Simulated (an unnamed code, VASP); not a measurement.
**C: VASP beside the unnamed code**

Contents of INCAR:

```
  PREC = Accurate
  ENCUT = 520
  EDIFF = 1E-6
  ISMEAR = 0
  SIGMA = 0.05
  LREAL = False
  LASPH = True
  NELM = 60
  ALGO = Normal
  ISIF = 2
  LWAVE = False
  LCHARG = True
  GGA = PE
  LELF = True
  LVHAR = True
  NBANDS = 36
```

Contents of KPOINTS:

```
regular mesh
0
Gamma
  12 12 2
```

Contents of POSCAR:

```
C
1.0
    2.4701348328      0.1386300161      0.1386300161
   -1.1150103007      2.0698845080      0.0507421076
    0.6836011873      0.6836011873     12.1805302466
C
12
Direct
    0.0000000000      0.0000000000      0.1868593266
    0.0000000000      0.0000000000      0.6868593266
    0.0000000000      0.0000000000      0.3131406734
    0.0000000000      0.0000000000      0.8131406734
    0.3333333333      0.6666666667      0.5207665411
    0.6666666667      0.3333333333      0.0207665411
    0.3333333333      0.6666666667      0.9792334589
    0.6666666667      0.3333333333      0.4792334589
    0.3333333333      0.6666666667      0.6450950823
    0.6666666667      0.3333333333      0.1450950823
    0.3333333333      0.6666666667      0.8549049177
    0.6666666667      0.3333333333      0.3549049177
```

Input for the unnamed code:

```yaml
crystal:
  lattice:
    - [2.4701348328, 0.1386300161, 0.1386300161]
    - [-1.1150103007, 2.069884508, 0.0507421076]
    - [0.6836011873, 0.6836011873, 12.1805302466]
  atoms:
    - { symbol: C, position: [0.0, 0.0, 0.1868593266] }
    - { symbol: C, position: [0.0, 0.0, 0.6868593266] }
    - { symbol: C, position: [0.0, 0.0, 0.3131406734] }
    - { symbol: C, position: [0.0, 0.0, 0.8131406734] }
    - { symbol: C, position: [0.3333333333, 0.6666666667, 0.5207665411] }
    - { symbol: C, position: [0.6666666667, 0.3333333333, 0.0207665411] }
    - { symbol: C, position: [0.3333333333, 0.6666666667, 0.9792334589] }
    - { symbol: C, position: [0.6666666667, 0.3333333333, 0.4792334589] }
    - { symbol: C, position: [0.3333333333, 0.6666666667, 0.6450950823] }
    - { symbol: C, position: [0.6666666667, 0.3333333333, 0.1450950823] }
    - { symbol: C, position: [0.3333333333, 0.6666666667, 0.8549049177] }
    - { symbol: C, position: [0.6666666667, 0.3333333333, 0.3549049177] }
basis:
  ecutwfc: 520.0
kpoints:
  mp_grid: { grid: [12, 12, 2] }
hamiltonian:
  xc: pbe
  pseudopotentials: { kind: paw, paw: { folder: soft_1 } }
scf:
  occupations: { method: gaussian, width: 0.05 }
output:
  forces: true
  stress: true
  eigenvalues: true
```

Change from the starting cell: equal engineering shear yz, xz and xy +0.1100, equal normal strain along x, y and z -0.0200.

Alike in both runs: task single point; functional PBE; k mesh 12 × 12 × 2; occupations gaussian, width 0.05 eV; no spin polarisation.

|  | VASP | unnamed code |
| --- | --- | --- |
| version | VASP 6.6.1 | unnamed code |
| potentials or method | VASP PAW PBE potentials, release 64 (C) | scalar-relativistic, plane waves, PAW |
| plane-wave cutoff (eV) | 520 | 520 |
| valence electrons in the cell | 48 | 48 |

```csv
,VASP,unnamed code,unnamed code less VASP
gap on the k mesh at the Fermi level (eV),2.09,2.10,+0.008
least direct gap on the mesh (eV),2.32,2.32,+0.001
pressure (GPa),42.6,41.8,-0.89
"traceless stress, the component that is largest in VASP (GPa)",-67.84,-67.60,+0.240
rms of the force components (eV/Å),0.461,0.449,-0.0117
```

Atom by atom the forces differ by 0.018 eV/Å (rms over components). Both programs put the cell under a high pressure, so it lies far from rest at this level.

Run times:

- unnamed code: 25 s of wall time on 2 threads of an Arm Neoverse N1, started by `dft run input.yaml --threads 2 --pin off --max-ram 4096MiB --backend cpu --events-out ev --progress --plain --runs-dir out`.

Each time is that of a single run on a shared host, so it is rough. A run may also have computed things that aren't shown. The unnamed code was a development build. These times show the scale of the cost.
